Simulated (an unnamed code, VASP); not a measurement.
# TiW3C4 in VASP and in the unnamed code

```
Ti W C
1.0
     3.09175    0.00000    0.00000
     0.00000    3.09175    0.00000
     0.00000    0.00000    8.68897
Ti W C
1 3 4
Direct
  0.50000 0.50000 0.50000
  0.00000 0.00000 0.74362
  0.50000 0.50000 0.00000
  0.00000 0.00000 0.25638
  0.00000 0.00000 0.00000
  0.50000 0.50000 0.25250
  0.00000 0.00000 0.50000
  0.50000 0.50000 0.74750
```

Alike in both runs: task relaxation of cell and atoms; functional PBE; k mesh 12 × 12 × 6; occupations gaussian, width 0.1 eV; no spin polarisation.

|  | VASP | unnamed code |
| --- | --- | --- |
| version | VASP 6.6.1 | unnamed code |
| potentials or method | VASP PAW PBE potentials, release 64 (Ti_sv, W_sv, C) | scalar-relativistic, plane waves, PAW |
| plane-wave cutoff (eV) | 600 | 420 |
| valence electrons in the cell | 70 | 70 |

|  | VASP | unnamed code | unnamed code less VASP |
| --- | --- | --- | --- |
| gap on the k mesh at the Fermi level, each at its own relaxed structure (eV) | none | none | - |
| relaxed volume (Å³/atom) | 10.40 | 10.38 | -0.021 |
| relaxed length of the cell vector where the two differ most in proportion (Å) | 3.092 | 3.090 | -0.0022 |

A gap of «none» marks a metal or a gap that the smearing closes.

Neither program's run includes spin-orbit coupling.

Wall times: PBE cell relaxation in the unnamed code, 2.3 min on one thread. They ran on Intel Xeon Platinum 8259CL (Skylake/Cascade Lake). The times give a sense of scale, and aren't a controlled comparison. The hosts were shared with other jobs. The unnamed code was a development build.
